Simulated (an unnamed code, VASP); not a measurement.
**Two plane-wave programs on ZrRe**

```
Zr Re
1.0
     1.57547    0.90960    4.27422
    -1.57547    0.90960    4.27422
     0.00000   -1.81919    4.27422
Zr Re
1 1
Direct
  0.00000 0.00000 0.00000
  0.50000 0.50000 0.50000
```

Alike in both runs: functional PBE; k mesh 24 × 24 × 24; occupations gaussian, width 0.1 eV; no spin polarisation.

The unnamed code relaxed the structure, and its values are those at the end. VASP's run is a single point on that final structure, the one shown.

|  | VASP | unnamed code |
| --- | --- | --- |
| version | VASP 6.6.1 | unnamed code |
| potentials or method | VASP PAW PBE potentials, release 64 (Zr_sv, Re) | scalar-relativistic, plane waves, PAW |
| plane-wave cutoff (eV) | 520 | 420 |
| valence electrons in the cell | 19 | 27 |

The unnamed code gave:

```
gap on the k mesh at the Fermi level (eV) : none
pressure (GPa)                            : 0.0
```

Q: Estimate VASP's values.

A: gap on the k mesh at the Fermi level (eV): none; pressure (GPa): -0.1.

A gap of «none» marks a metal or a gap that the smearing closes. VASP's potentials hold 19 valence electrons a cell and the unnamed code's 27, so a difference there can come from the potentials and not from the codes.

Spin-orbit coupling is off throughout.

Time and hardware:

- unnamed code: 122 s of wall time on 1 thread of an Intel Xeon 6975P-C (Granite Rapids), started by `dft run input.yaml --threads 1 --pin off --max-ram 2560MiB --backend cpu --events-out ev --progress --plain --runs-dir out`.

Each time is that of a single run on a shared host, so it is rough. The unnamed code's time covers its whole relaxation, of 5 steps. The unnamed code was a development build.
